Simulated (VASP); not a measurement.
# YMg2CdSe (I-4m2) in VASP: single point with PBE

Aim: the single point of YMg2CdSe with PBE.

All numbers are computed with VASP 6.6.1; they aren't measurements. Logs are shortened: lines on timing, memory, paths and dates and some standing lists are left out, and cuts for length are marked.

**1. The cell of the first run**

Symmetry: I-4m2, No. 119, tetragonal system. Conventional cell: a = 3.878 Å, b = 3.878 Å, c = 17.929 Å, α = 90.00°, β = 90.00°, γ = 90.00°. Y (site symmetry -4m2) has 4 Se at 2.74 Å and 4 Mg at 3.47 Å within 3.6 Å. Mg (site symmetry 2mm) has 4 Cd at 3.18 Å and 5 Mg at 3.21 to 3.88 Å and 2 Y at 3.47 Å and 2 Se at 3.47 Å within 4.2 Å. Within 4.2 Å of Cd (site symmetry -4m2) lie 8 Mg at 3.18 Å and 4 Cd at 3.88 Å. Se (site symmetry -4m2) has 4 Y at 2.74 Å and 4 Mg at 3.47 Å within 3.6 Å.

The cell was generated, and may not be a known phase.

**2. Single point, PBE**

INCAR reads:

```
  ALGO = Normal
  EDIFF = 1E-6
  ENCUT = 600
  GGA = PE
  GGA_COMPAT = F
  ISIF = 2
  ISMEAR = 0
  LASPH = T
  LCHARG = T
  LELF = T
  LREAL = F
  LVHAR = T
  LWAVE = F
  NBANDS = 24
  NELM = 120
  PREC = Accurate
  SIGMA = 0.2
```

KPOINTS reads:

```
k-points
0
Gamma
  5 5 5
```

POSCAR reads:

```
YMg2CdSe
1.0
   -1.9391218804      1.9391218804      8.9643206276
    1.9391218804     -1.9391218804      8.9643206276
    1.9391218804      1.9391218804     -8.9643206276
Y Mg Cd Se
1 2 1 1
Direct
    0.2500000000      0.7500000000      0.5000000000
    0.5895845456      0.5895845456      0.0000000000
    0.4104154544      0.4104154544      0.0000000000
    0.0000000000      0.0000000000      0.0000000000
    0.7500000000      0.2500000000      0.5000000000
```

Potentials or basis: VASP PAW PBE potentials, release 64 (Y_sv, Mg, Cd, Se).

The run is started by

```sh
cat potpaw_PBE.64/Y_sv/POTCAR potpaw_PBE.64/Mg/POTCAR potpaw_PBE.64/Cd/POTCAR potpaw_PBE.64/Se/POTCAR > POTCAR
mpirun -np 1 vasp_std > vasp.out
```

OUTCAR:

```text
EDIFF = 1E-6
   ENCUT = 600
   GGA = PE
   ISIF = 2
   ISMEAR = 0
   LASPH = T
   LREAL = F
   NELM = 120
   PREC = Accurate

 ion  position               nearest neighbor table
   1  0.250  0.750  0.500-   5 2.74   5 2.74   5 2.74   5 2.74   3 3.47   2 3.47   2 3.47   3 3.47

   2  0.590  0.590  0.000-   4 3.18   4 3.18   4 3.18   4 3.18   3 3.21   1 3.47   1 3.47
   3  0.410  0.410  0.000-   4 3.18   4 3.18   4 3.18   4 3.18   2 3.21   1 3.47   1 3.47
   4  0.000  0.000  0.000-   2 3.18   2 3.18   2 3.18   3 3.18   2 3.18   3 3.18   3 3.18   3 3.18

   5  0.750  0.250  0.500-   1 2.74   1 2.74   1 2.74   1 2.74

  LATTYP: Found a body centered tetragonal cell.
 ALAT       =     3.8782437608
 C/A-ratio  =     4.6228763226

  Lattice vectors:

 A1 = (  -1.9391218804,   1.9391218804,   8.9643206276)
 A2 = (   1.9391218804,  -1.9391218804,   8.9643206276)
 A3 = (   1.9391218804,   1.9391218804,  -8.9643206276)

Analysis of symmetry for initial positions (statically):
=====================================================================
 Subroutine PRICEL returns:
 Original cell was already a primitive cell.

 Routine SETGRP: Setting up the symmetry group for a
 body centered tetragonal supercell.

 Subroutine GETGRP returns: Found  8 space group operations
 (whereof  8 operations were pure point group operations)
 out of a pool of 16 trial point group operations.

The static configuration has the point symmetry D_2d.

Analysis of symmetry for dynamics (positions and initial velocities):
=====================================================================
 Subroutine PRICEL returns:
 Original cell was already a primitive cell.

 Routine SETGRP: Setting up the symmetry group for a
 body centered tetragonal supercell.

 Subroutine GETGRP returns: Found  8 space group operations
 (whereof  8 operations were pure point group operations)
 out of a pool of 16 trial point group operations.

The dynamic configuration has the point symmetry D_2d.

 Subroutine INISYM returns: Found  8 space group operations
 (whereof  8 operations are pure point group operations),
 and found     1 'primitive' translations

----------------------------------------------------------------------------------------

                                     Primitive cell

  volume of cell :     134.8303

  direct lattice vectors                    reciprocal lattice vectors
    -1.939121880  1.939121880  8.964320628     0.000000000  0.257848671  0.055776675
     1.939121880 -1.939121880  8.964320628     0.257848671  0.000000000  0.055776675
     1.939121880  1.939121880 -8.964320628     0.257848671  0.257848671  0.000000000

  length of vectors
     9.374403002  9.374403002  9.374403002     0.263812385  0.263812385  0.364653088

  position of ions in fractional coordinates (direct lattice)
     0.250000000  0.750000000  0.500000000
     0.589584546  0.589584546  0.000000000
     0.410415454  0.410415454  0.000000000
     0.000000000  0.000000000  0.000000000
     0.750000000  0.250000000  0.500000000

  ion indices of the primitive-cell ions
   primitive index   ion index
                 1           1
                 2           2
                 3           3
                 4           4
                 5           5

----------------------------------------------------------------------------------------

 KPOINTS: k-points

Automatic generation of k-mesh.
 Grid dimensions read from file:
 generate k-points for:    5    5    5

 Generating k-lattice:

  Cartesian coordinates                     Fractional coordinates (reciprocal lattice)
     0.000000000  0.051569734  0.011155335     0.200000000  0.000000000  0.000000000
     0.051569734  0.000000000  0.011155335     0.000000000  0.200000000  0.000000000
     0.051569734  0.051569734  0.000000000     0.000000000  0.000000000  0.200000000

  Length of vectors
     0.052762477  0.052762477  0.072930618

  Shift w.r.t. Gamma in fractional coordinates (k-lattice)
     0.000000000  0.000000000  0.000000000

 Subroutine IBZKPT returns following result:
 ===========================================

 Found     18 irreducible k-points:

 Following reciprocal coordinates:
            Coordinates               Weight
  0.000000  0.000000  0.000000      1.000000
  0.200000  0.000000 -0.000000      8.000000
  0.400000  0.000000  0.000000      8.000000
  0.200000  0.200000 -0.000000      8.000000
  0.400000  0.200000  0.000000     16.000000
 -0.400000  0.200000 -0.000000     16.000000
[... 10 lines left out ...]
 -0.400000  0.400000  0.400000      4.000000
 -0.400000 -0.400000  0.400000      2.000000
   k-points           NKPTS =     18   k-points in BZ     NKDIM =     18   number of bands    NBANDS=     24
   number of dos      NEDOS =    301   number of ions     NIONS =      5
   total plane-waves  NPLWV = 512000
   dimension x,y,z NGX =    80 NGY =   80 NGZ =   80
   dimension x,y,z NGXF=   160 NGYF=  160 NGZF=  160
   ions per type =               1   2   1   1
   NGX,Y,Z   is equivalent  to a cutoff of  14.19, 14.19, 14.19 a.u.
   NGXF,Y,Z  is equivalent  to a cutoff of  28.37, 28.37, 28.37 a.u.
 SYSTEM =  unknown system
   PREC   = accura    normal or accurate (medium, high low for compatibility)
   ISTART =      0    job   : 0-new  1-cont  2-samecut
   ICHARG =      2    charge: 1-file 2-atom 10-const
   ISPIN  =      1    spin polarized calculation?
   LNONCOLLINEAR =      F non collinear calculations
   LSORBIT =      F    spin-orbit coupling
   LASPH  =      T    aspherical Exc in radial PAW
   ENCUT  =  600.0 eV  44.10 Ry    6.64 a.u.  18.72 18.72 18.72*2*pi/ulx,y,z
   NELM   =    120;   NELMIN=  2; NELMDL= -5     # of ELM steps
   EDIFF  = 0.1E-05   stopping-criterion for ELM
   LREAL  =      F    real-space projection
   EDIFFG = 0.1E-04   stopping-criterion for IOM
   NSW    =      0    number of steps for IOM
   IBRION =     -1    ionic relax: 0-MD 1-quasi-New 2-CG
   NFREE  =      0    steps in history (QN), initial steepest desc. (CG)
   ISIF   =      2    stress and relaxation
   ISYM   =      2    0-nonsym 1-usesym 2-fastsym
   POTIM  = 0.5000    time-step for ionic-motion
   TEBEG  =    0.0;   TEEND  =   0.0 temperature during run
   PSTRESS=    0.0 pullay stress
   NELECT =      33.0000    total number of electrons
   NUPDOWN=      -1.0000    fix difference up-down
   EMIN   =  10.00;   EMAX   =-10.00  energy-range for DOS
   EFERMI =   0.00;   METHOD = LEGACY
   ISMEAR =     0;   SIGMA  =   0.20  broadening in eV -4-tet -1-fermi 0-gaus
   EFERMI_NEDOS =   21; number of points for ismear=-14 and -15
   IALGO  =     38    algorithm
   IMIX   =      4    mixing-type and parameters
     AMIX     =   0.40;   BMIX     =  1.00
     AMIX_MAG =   1.60;   BMIX_MAG =  1.00
  volume/ion in A,a.u.               =      26.97       181.98
  Fermi-wavevector in a.u.,A,eV,Ry     =   1.024040  1.935155 14.267859  1.048658
  Thomas-Fermi vector in A             =   2.157806
   LORBIT       =      0    0 simple, 1 ext, 2 COOP (PROOUT), +10 PAW based schemes
   GGA     = PE    functional components
   LHFCALC =     F    Hartree Fock is set to
   AEXX    =    0.0000 exact exchange contribution
   IVDW    =     0    specifies the selected vdW correction
   LEPSILON=     F    determine dielectric tensor
   LRPA    =     F    only Hartree local field effects (RPA)
 non-spin polarized calculation
 Gauss-broadening in eV      SIGMA  =   0.20
  energy-cutoff  :      600.00
  volume of cell :      134.83
 maximum number of plane-waves:      4515
 NGX is ok and might be reduce to    80

 number of electron      33.0000001 magnetization

 Free energy of the ion-electron system (eV)
  ---------------------------------------------------
  ext. energy  EPLUGINS =         0.00000000
  ---------------------------------------------------
  free energy    TOTEN  =       -15.89825288 eV

  energy without entropy =      -15.81050017  energy(sigma->0) =      -15.85437653

 E-fermi :   2.7996     XC(G=0):  -8.9705

 val. band max:        2.7980420185   @ k =  -0.4000   0.4000   0.4000
 cond. band min:       2.8631220926   @ k =   0.2000   0.0000  -0.0000
 fundamental gap:      0.0650800741
 Fermi energy:         2.7996211718

 k-point     1 :       0.0000    0.0000    0.0000
  band No.  band energies     occupation
      1     -40.3176      2.00000
      2     -20.3508      2.00000
      3     -20.3508      2.00000
      4     -20.3244      2.00000
      5     -11.4293      2.00000
      6      -6.0114      2.00000
[... 16 lines left out ...]
     23       6.2777      0.00000
     24       6.9733      0.00000

 k-point     2 :       0.2000    0.0000   -0.0000
  band No.  band energies     occupation
      1     -40.3140      2.00000
      2     -20.4437      2.00000
      3     -20.3377      2.00000
      4     -20.3179      2.00000
      5     -11.1462      2.00000
      6      -5.9755      2.00000
[... 16 lines left out ...]
     23       6.6818      0.00000
     24       6.7520      0.00000

 k-point     3 :       0.4000    0.0000    0.0000
  band No.  band energies     occupation
      1     -40.3081      2.00000
      2     -20.5880      2.00000
      3     -20.3163      2.00000
      4     -20.3074      2.00000
      5     -10.6407      2.00000
      6      -5.9449      2.00000
[... 16 lines left out ...]
     23       7.5837      0.00000
     24       7.8142      0.00000
[... 352 lines left out ...]
 k-point    17 :      -0.4000    0.4000    0.4000
  band No.  band energies     occupation
      1     -40.3140      2.00000
      2     -20.4437      2.00000
      3     -20.3377      2.00000
      4     -20.3179      2.00000
      5     -11.1460      2.00000
      6      -5.9755      2.00000
[... 16 lines left out ...]
     23       6.5344      0.00000
     24       6.9218      0.00000

 k-point    18 :      -0.4000   -0.4000    0.4000
  band No.  band energies     occupation
      1     -40.3176      2.00000
      2     -20.3508      2.00000
      3     -20.3508      2.00000
      4     -20.3244      2.00000
      5     -11.4291      2.00000
      6      -6.0114      2.00000
[... 16 lines left out ...]
     23       6.0405      0.00000
     24       6.0405      0.00000

------------------------ aborting loop because EDIFF is reached ----------------------------------------

  FORCE on cell =-STRESS in cart. coord.  units (eV):
  Direction    XX          YY          ZZ          XY          YZ          ZX
  --------------------------------------------------------------------------------------
  -------------------------------------------------------------------------------------
  Total        0.0427844      0.0427844      0.2253328      0.0000000     -0.0000000      0.0000000
  in kB        0.5084034      0.5084034      2.6776105      0.0000000     -0.0000000      0.0000000
  external PRESSURE =       1.2314724 kB  Pullay stress =       0.0000000 kB

 VOLUME and BASIS-vectors are now :
 -----------------------------------------------------------------------------
  energy-cutoff  :      600.00
  volume of cell :      134.83
      direct lattice vectors                 reciprocal lattice vectors
    -1.939121880  1.939121880  8.964320628     0.000000000  0.257848671  0.055776675
     1.939121880 -1.939121880  8.964320628     0.257848671  0.000000000  0.055776675
     1.939121880  1.939121880 -8.964320628     0.257848671  0.257848671  0.000000000

 POSITION                                       TOTAL-FORCE (eV/Angst)
 -----------------------------------------------------------------------------------
      1.93912      0.00000      4.48216        -0.000000     -0.000000      0.000000
      0.00000      0.00000     10.57045        -0.000000     -0.000000     -0.007828
      0.00000      0.00000      7.35819         0.000000      0.000000      0.007828
      0.00000      0.00000      0.00000        -0.000000     -0.000000      0.000000
      0.00000      1.93912      4.48216        -0.000000     -0.000000     -0.000000
 -----------------------------------------------------------------------------------
    total drift:                                0.000000     -0.000000      0.000000

  FREE ENERGIE OF THE ION-ELECTRON SYSTEM (eV)
  ---------------------------------------------------
  free  energy   TOTEN  =       -15.8982528809 eV

  energy  without entropy=      -15.8105001737  energy(sigma->0) =      -15.85437653
```

It took 6.1 min on 1 thread of Intel Xeon (Emerald Rapids), shared host; peak memory 1.1 GiB.

What came out:

```
Free energy            : -15.8983 eV
Pressure               : 0.1 GPa
Largest force          : 0.008 eV/Å
Band gap on the k mesh : zero (an odd number of electrons rules out a gap without spin polarisation)
```

Forces in eV/Å, atoms in the order of the input:
```
Y    0.000  0.000  0.000
Mg   0.000  0.000 -0.008
Mg   0.000  0.000  0.008
Cd   0.000  0.000  0.000
Se   0.000  0.000  0.000
```

Stress tensor (GPa, compression positive):
```
0.05 0.00 0.00
0.00 0.05 0.00
0.00 0.00 0.27
```

Levels at points of the mesh, in eV from the Fermi level:
| k point | band 14 | band 15 | band 16 | band 17 | band 18 | band 19 | band 20 | band 21 |
| --- | --- | --- | --- | --- | --- | --- | --- | --- |
| (0.00, 0.00, 0.00) | -2.57 | -1.58 | -1.28 | -1.16 | 1.66 | 1.76 | 1.76 | 2.95 |

The gap in the log of VASP goes by the Fermi energy; the results here count the filled bands.